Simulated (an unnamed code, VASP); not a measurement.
ZrO2: VASP beside the unnamed code

File INCAR:

```
SYSTEM = ZrO2
PREC = Accurate
ENCUT = 600
EDIFF = 1E-6
ISMEAR = -1
SIGMA = 0.01
LREAL = .False.
LASPH = .True.
NELM = 120
ALGO = Normal
ISIF = 2
LWAVE = .False.
LCHARG = .False.
GGA = PS
NBANDS = 33
GGA_COMPAT = .False.
```

File KPOINTS:

```
regular mesh
0
Gamma
  6 6 4
  0 0 0
```

The input POSCAR:

```
ZrO2
1.0
    3.5961000000      0.0000000000      0.0000000000
    0.0000000000      3.5961000000      0.0000000000
    0.0000000000      0.0000000000      5.3323100000
Zr O
2 4
Direct
    0.0000000000      0.0000000000      0.0000000000
    0.5000000000      0.5000000000      0.5000000000
    0.0000000000      0.5000000000      0.2030000000
    0.0000000000      0.5000000000      0.7030000000
    0.5000000000      0.0000000000      0.2970000000
    0.5000000000      0.0000000000      0.7970000000
```

Input for the unnamed code:

```yaml
crystal:
  lattice:
    - [3.5961, 0.0, 0.0]
    - [0.0, 3.5961, 0.0]
    - [0.0, 0.0, 5.33231]
  atoms:
    - { symbol: Zr, position: [0.0, 0.0, 0.0] }
    - { symbol: Zr, position: [0.5, 0.5, 0.5] }
    - { symbol: O, position: [0.0, 0.5, 0.203] }
    - { symbol: O, position: [0.0, 0.5, 0.703] }
    - { symbol: O, position: [0.5, 0.0, 0.297] }
    - { symbol: O, position: [0.5, 0.0, 0.797] }
kpoints:
  mp_grid: { grid: [6, 6, 4] }
  band_path:
    path:
      - [0.0, 0.0, 0.0]
      - [0.0, 0.5, 0.0]
      - [0.5, 0.5, 0.0]
      - [0.0, 0.0, 0.0]
      - [0.0, 0.0, 0.5]
      - [0.0, 0.5, 0.5]
      - [0.5, 0.5, 0.5]
      - [0.0, 0.0, 0.5]
      - [0.0, 0.5, 0.0]
    npoints: 5
scf:
  occupations: { method: fermi_dirac, width: 0.01 }
hamiltonian:
  xc: pbesol
  pseudopotentials: { kind: all_electron, lapw: { basis_error: 0.0005 } }
output:
  forces: true
  stress: true
  eigenvalues: true
```

Change from the starting cell: zz strain of +3 %.

Alike in both runs: task single point; functional PBEsol; k mesh 6 × 6 × 4; occupations fermi-dirac, width 0.01 eV; no spin polarisation.

```csv
,VASP,unnamed code
version,VASP 6.6.1,unnamed code
potentials or method,"VASP PAW PBE potentials, release 64 (Zr_sv, O), cutoff 600 eV","all-electron LAPW, scalar-relativistic"
```

```csv
,VASP,unnamed code,unnamed code less VASP
gap on the k mesh at the Fermi level (eV),3.92,3.92,+0.003
pressure (GPa),-7.9,-8.2,-0.24
"traceless stress, the component that is largest in VASP (GPa)",-5.48,-5.40,+0.083
rms of the force components (eV/Å),0.131,0.143,+0.0124
```

VASP's potentials were made for PBE, not for PBEsol. Atom by atom the forces differ by 0.012 eV/Å (rms over components). The unnamed code ran all-electron here, and VASP with PAW potentials.

Time and hardware:

|  | VASP | unnamed code |
| --- | --- | --- |
| wall time | not given | 19 s |
| run on | 1 core | 2 threads |
| processor | Intel Xeon 8259CL | Intel Xeon 6975P-C (Granite Rapids) |
| launch command | `mpirun -np 1 vasp_std > vasp.out` | `dft run input.yaml --threads 2 --pin off --max-ram 8192MiB --backend cpu --events-out ev --progress --plain --runs-dir out` |

Each run was timed once on a shared host, so it is rough. A run may also have computed things that aren't shown. The unnamed code was a development build. These times show the scale of the cost.
